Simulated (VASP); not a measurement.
# CoSi2 (I4/mmm) in VASP: a series of runs

CoSi2 is run at these levels: PBE; tasks: electric field gradients.

All numbers are computed with VASP 6.6.1; they aren't measurements. Logs are shortened: lines on timing, memory, paths and dates and some standing lists are left out, and cuts for length are marked.

## (1) The cell of the first run

It takes space group I4/mmm (No. 139, tetragonal). The conventional cell has a = 3.756 Å, b = 3.756 Å, c = 5.365 Å, α = 90.00°, β = 90.00°, γ = 90.00°. Within 3.0 Å of Co (site symmetry 4/mmm) lie 8 Si at 2.31 Å. Si (site symmetry -4m2) has 4 Co at 2.31 Å and 6 Si at 2.66 to 2.68 Å within 3.0 Å.

## (2) Electric field gradients, PBE, collinear spin, ferromagnetic start (equal xx and yy strain of -1 %)

File INCAR:

```
SYSTEM = CoSi2
PREC = Accurate ; ENCUT = 520
EDIFF = 1E-8 ; ISMEAR = -1
SIGMA = 0.05 ; LREAL = .False.
LASPH = .True. ; NELM = 150
ALGO = Normal ; ISIF = 2
LWAVE = .False. ; LCHARG = .False.
ISPIN = 2 ; MAGMOM = 2 0 0
LORBIT = 11 ; LMAXMIX = 4
GGA = PE ; LEFG = .True.
NBANDS = 20
```

File KPOINTS:

```
regular mesh
0
Gamma
  11 11 11
  0 0 0
```

File POSCAR:

```
CoSi2
1.0
    0.0000000000      2.6556750000      2.6825000000
    2.6556750000      0.0000000000      2.6825000000
    2.6556750000      2.6556750000      0.0000000000
Co Si
1 2
Direct
    0.0000000000      0.0000000000      0.0000000000
    0.2500000000      0.2500000000      0.2500000000
    0.7500000000      0.7500000000      0.7500000000
```

Potentials or basis: VASP PAW PBE potentials, release 64 (Co, Si).

Run with:

```
$ cat potpaw_PBE.64/Co/POTCAR potpaw_PBE.64/Si/POTCAR > POTCAR
$ mpirun -np 1 vasp_std > vasp.out
```

OUTCAR:

```text
SYSTEM = CoSi2
   PREC = Accurate
   ENCUT = 520
   EDIFF = 1E-8
   ISMEAR = -1
   LREAL = .False.
   LASPH = .True.
   NELM = 150
   ISIF = 2
   ISPIN = 2
   LORBIT = 11
   GGA = PE

 ion  position               nearest neighbor table
   1  0.000  0.000  0.000-   3 2.31   3 2.31   3 2.31   2 2.31   2 2.31   2 2.31   3 2.31   2 2.31

   2  0.250  0.250  0.250-   1 2.31   1 2.31   1 2.31   1 2.31   3 2.66   3 2.66   3 2.66   3 2.66
                             3 2.68   3 2.68
   3  0.750  0.750  0.750-   1 2.31   1 2.31   1 2.31   1 2.31   2 2.66   2 2.66   2 2.66   2 2.66
                             2 2.68   2 2.68

  LATTYP: Found a body centered tetragonal cell.
 ALAT       =     3.7556916023
 C/A-ratio  =     1.4284985479

  Lattice vectors:

 A1 = (  -2.6556750000,   0.0000000000,   2.6825000000)
 A2 = (   2.6556750000,   0.0000000000,   2.6825000000)
 A3 = (   0.0000000000,   2.6556750000,  -2.6825000000)

Analysis of symmetry for initial positions (statically):
=====================================================================
 Subroutine PRICEL returns:
 Original cell was already a primitive cell.

 Routine SETGRP: Setting up the symmetry group for a
 body centered tetragonal supercell.

 Subroutine GETGRP returns: Found 16 space group operations
 (whereof 16 operations were pure point group operations)
 out of a pool of 16 trial point group operations.

The static configuration has the point symmetry D_4h.

Analysis of symmetry for dynamics (positions and initial velocities):
=====================================================================
 Subroutine PRICEL returns:
 Original cell was already a primitive cell.

 Routine SETGRP: Setting up the symmetry group for a
 body centered tetragonal supercell.

 Subroutine GETGRP returns: Found 16 space group operations
 (whereof 16 operations were pure point group operations)
 out of a pool of 16 trial point group operations.

The dynamic configuration has the point symmetry D_4h.

Analysis of structural, dynamic, and magnetic symmetry:
=====================================================================
 Subroutine PRICEL returns:
[... 730 lines left out ...]
      4       6.1845      1.00000
      5       8.3148      1.00000
      6       8.3634      1.00000
[... 541 lines left out ...]
     19      24.7307      0.00000
     20      26.5687      0.00000

 [... further k-points ...]

------------------------ aborting loop because EDIFF is reached ----------------------------------------

  FORCE on cell =-STRESS in cart. coord.  units (eV):
  Direction    XX          YY          ZZ          XY          YZ          ZX
  --------------------------------------------------------------------------------------
  -------------------------------------------------------------------------------------
  Total        0.7900169      0.7900169      0.5582440      0.0000000     -0.0000000     -0.0000000
  in kB       33.4524074     33.4524074     23.6382366      0.0000000     -0.0000000     -0.0000000
  external PRESSURE =      30.1810171 kB  Pullay stress =       0.0000000 kB

 VOLUME and BASIS-vectors are now :
 -----------------------------------------------------------------------------
  energy-cutoff  :      520.00
  volume of cell :       37.84
      direct lattice vectors                 reciprocal lattice vectors
     0.000000000  2.655675000  2.682500000    -0.188276050  0.188276050  0.186393290
     2.655675000  0.000000000  2.682500000     0.188276050 -0.188276050  0.186393290
     2.655675000  2.655675000  0.000000000     0.188276050  0.188276050 -0.186393290

 POSITION                                       TOTAL-FORCE (eV/Angst)
 -----------------------------------------------------------------------------------
      0.00000      0.00000      0.00000        -0.000000      0.000000      0.000000
      1.32784      1.32784      1.34125        -0.000000     -0.000000     -0.000000
      3.98351      3.98351      4.02375         0.000000      0.000000      0.000000
 -----------------------------------------------------------------------------------
    total drift:                               -0.000000     -0.000000      0.000000

  FREE ENERGIE OF THE ION-ELECTRON SYSTEM (eV)
  ---------------------------------------------------
  free  energy   TOTEN  =       -19.2936056760 eV

  energy  without entropy=      -19.2856309468  energy(sigma->0) =      -19.28961831

 Electric field gradients (V/A^2)
---------------------------------------------------------------------
 ion       V_xx      V_yy      V_zz      V_xy      V_xz      V_yz
---------------------------------------------------------------------
   1      -0.080    -0.080     0.161    -0.002    -0.002    -0.002
   2      -0.147    -0.147     0.294    -0.000    -0.000    -0.000
   3      -0.147    -0.147     0.294    -0.000    -0.000    -0.000
---------------------------------------------------------------------

 Electric field gradients after diagonalization (V/A^2)
 (convention: |V_zz| > |V_xx| > |V_yy|)
----------------------------------------------------------------------
 ion       V_xx      V_yy      V_zz     asymmetry (V_yy - V_xx)/ V_zz
----------------------------------------------------------------------
   1      -0.082    -0.078     0.161       0.027
   2      -0.147    -0.147     0.294       0.001
   3      -0.147    -0.147     0.294       0.001
----------------------------------------------------------------------

           NMR quadrupolar parameters

 Cq : quadrupolar parameter    Cq=e*Q*V_zz/h
 eta: asymmetry parameters     (V_yy - V_xx)/ V_zz
 Q  : nuclear electric quadrupole moment in mb (millibarn)
----------------------------------------------------------------------
 ion       Cq(MHz)       eta       Q (mb)
----------------------------------------------------------------------
   1       0.000       0.027       1.000
   2       0.001       0.001       1.000
   3       0.001       0.001       1.000
----------------------------------------------------------------------

 total charge

# of ion       s       p       d       tot
------------------------------------------
    1        0.548   0.738   7.610   8.896
    2        0.716   0.883   0.000   1.600
    3        0.716   0.883   0.000   1.600
--------------------------------------------------
tot          1.981   2.505   7.610  12.096

 magnetization (x)

# of ion       s       p       d       tot
------------------------------------------
    1       -0.000  -0.000  -0.000  -0.000
    2        0.000  -0.000   0.000  -0.000
    3        0.000  -0.000   0.000  -0.000
--------------------------------------------------
tot         -0.000  -0.000  -0.000  -0.000
```

OSZICAR:

```text
N       E                     dE             d eps       ncg     rms          rms(c)
DAV:   1     0.679865096586E+02    0.67987E+02   -0.66263E+03 10184   0.815E+02
DAV:   2    -0.157742617055E+02   -0.83761E+02   -0.73088E+02 10596   0.186E+02
DAV:   3    -0.202856019048E+02   -0.45113E+01   -0.43507E+01 12268   0.457E+01
[... 11 lines left out ...]
DAV:  15    -0.192936057375E+02   -0.74706E-06   -0.15805E-06 11316   0.673E-03    0.495E-03
DAV:  16    -0.192936055529E+02    0.18465E-06   -0.87034E-08 12040   0.253E-03    0.119E-03
DAV:  17    -0.192936055993E+02   -0.46449E-07   -0.42247E-09  8780   0.604E-04    0.558E-04
DAV:  18    -0.192936056631E+02   -0.63785E-07   -0.30604E-09  7320   0.455E-04    0.123E-04
DAV:  19    -0.192936056744E+02   -0.11303E-07   -0.10837E-09  6256   0.227E-04    0.527E-05
DAV:  20    -0.192936056760E+02   -0.15941E-08   -0.10779E-10  6100   0.831E-05
   1 F= -.19293606E+02 E0= -.19289618E+02  d E =-.797473E-02  mag=     0.0000
```

Wall time 1.7 min (1 thread of Intel Xeon 6975P-C (Granite Rapids), shared host); peak memory 0.27 GiB.

Results:

```yaml
Free_energy: -19.2936 eV
Pressure: 3.0 GPa
Net_moment: 0.00 μB per cell
Largest_electric_field_gradient_by_atom: Co +0.16; Si +0.29 V/Å²
Valence_electrons_inside_the_program's_atomic_spheres: Co 8.90; Si 1.60
```

Caveat: the cell differs from its parent crystal (equal xx and yy strain of -1 %); the cell stands under pressure; the moments typed at the start vanished in this run; without QUAD_EFG the Cq values of the log hold for a quadrupole moment of 1 mb, not for the nuclei.

## (3) Electric field gradients, PBE, collinear spin, ferromagnetic start (zz strain of +1 %)

File INCAR:

```
  PREC = Accurate
  ENCUT = 520
  EDIFF = 1E-8
  ISMEAR = -1
  SIGMA = 0.05
  LREAL = F
  LASPH = T
  NELM = 150
  ALGO = Normal
  ISIF = 2
  LWAVE = F
  LCHARG = F
  ISPIN = 2
  MAGMOM = 2 0 0
  LORBIT = 11
  LMAXMIX = 4
  GGA = PE
  LEFG = T
  NBANDS = 20
```

File KPOINTS:

```
regular mesh
0
Gamma
  11 11 11
```

File POSCAR:

```
CoSi2
1.0
    0.0000000000      2.6825000000      2.7093250000
    2.6825000000      0.0000000000      2.7093250000
    2.6825000000      2.6825000000      0.0000000000
Co Si
1 2
Direct
    0.0000000000      0.0000000000      0.0000000000
    0.2500000000      0.2500000000      0.2500000000
    0.7500000000      0.7500000000      0.7500000000
```

Potentials or basis: VASP PAW PBE potentials, release 64 (Co, Si).

Run with:

```
$ cat potpaw_PBE.64/Co/POTCAR potpaw_PBE.64/Si/POTCAR > POTCAR
$ mpirun -np 1 vasp_std > vasp.out
```

OUTCAR:

```text
PREC = Accurate
   ENCUT = 520
   EDIFF = 1E-8
   ISMEAR = -1
   LREAL = F
   LASPH = T
   NELM = 150
   ISIF = 2
   ISPIN = 2
   LORBIT = 11
   GGA = PE

 ion  position               nearest neighbor table
   1  0.000  0.000  0.000-   3 2.33   2 2.33   3 2.33   2 2.33   3 2.33   3 2.33   2 2.33   2 2.33

   2  0.250  0.250  0.250-   1 2.33   1 2.33   1 2.33   1 2.33   3 2.68   3 2.68   3 2.68   3 2.68
                             3 2.71   3 2.71
   3  0.750  0.750  0.750-   1 2.33   1 2.33   1 2.33   1 2.33   2 2.68   2 2.68   2 2.68   2 2.68
                             2 2.71   2 2.71

  LATTYP: Found a body centered tetragonal cell.
 ALAT       =     3.7936278811
 C/A-ratio  =     1.4283556980

  Lattice vectors:

[... 1359 lines left out ...]
 ion       V_xx      V_yy      V_zz     asymmetry (V_yy - V_xx)/ V_zz
----------------------------------------------------------------------
   1      -0.120    -0.117     0.237       0.013
   2      -0.113    -0.113     0.226       0.001
   3      -0.113    -0.113     0.226       0.001
----------------------------------------------------------------------

           NMR quadrupolar parameters

 Cq : quadrupolar parameter    Cq=e*Q*V_zz/h
 eta: asymmetry parameters     (V_yy - V_xx)/ V_zz
 Q  : nuclear electric quadrupole moment in mb (millibarn)
----------------------------------------------------------------------
 ion       Cq(MHz)       eta       Q (mb)
----------------------------------------------------------------------
   1       0.001       0.013       1.000
   2       0.001       0.001       1.000
   3       0.001       0.001       1.000
----------------------------------------------------------------------

 total charge

# of ion       s       p       d       tot
------------------------------------------
    1        0.533   0.702   7.579   8.814
    2        0.717   0.864   0.000   1.581
    3        0.717   0.864   0.000   1.581
--------------------------------------------------
tot          1.967   2.429   7.579  11.975

 magnetization (x)

# of ion       s       p       d       tot
------------------------------------------
    1       -0.000  -0.000  -0.000  -0.000
    2        0.000  -0.000   0.000  -0.000
    3        0.000  -0.000   0.000  -0.000
--------------------------------------------------
tot         -0.000  -0.000  -0.000  -0.000
```

OSZICAR:

```text
N       E                     dE             d eps       ncg     rms          rms(c)
DAV:   1     0.677595614620E+02    0.67760E+02   -0.65619E+03 10136   0.808E+02
DAV:   2    -0.158521041246E+02   -0.83612E+02   -0.73096E+02 10640   0.185E+02
DAV:   3    -0.203114781052E+02   -0.44594E+01   -0.43013E+01 12196   0.453E+01
[... 11 lines left out ...]
DAV:  15    -0.192953672740E+02   -0.90174E-06   -0.19708E-06 11232   0.759E-03    0.516E-03
DAV:  16    -0.192953671365E+02    0.13754E-06   -0.12216E-07 12012   0.319E-03    0.136E-03
DAV:  17    -0.192953671819E+02   -0.45405E-07   -0.69405E-09  9148   0.736E-04    0.740E-04
DAV:  18    -0.192953672516E+02   -0.69689E-07   -0.39423E-09  7580   0.567E-04    0.146E-04
DAV:  19    -0.192953672646E+02   -0.13011E-07   -0.15674E-09  6284   0.276E-04    0.599E-05
DAV:  20    -0.192953672653E+02   -0.64847E-09   -0.16498E-10  6132   0.103E-04
   1 F= -.19295367E+02 E0= -.19291122E+02  d E =-.849132E-02  mag=     0.0000
```

Run time: 3.7 min. Hardware: 1 thread of Intel Xeon Platinum 8375C at 2.90GHz (Ice Lake), shared host; peak memory 0.28 GiB.

What came out:

* Free energy: -19.2954 eV
* Pressure: -2.4 GPa
* Net moment: 0.00 μB per cell
* Largest electric field gradient by atom: Co +0.24; Si +0.23 V/Å²
* Valence electrons inside the program's atomic spheres: Co 8.81; Si 1.58

Caveat: the cell differs from its parent crystal (zz strain of +1 %); the moments typed at the start vanished in this run; without QUAD_EFG the Cq values of the log hold for a quadrupole moment of 1 mb, not for the nuclei.
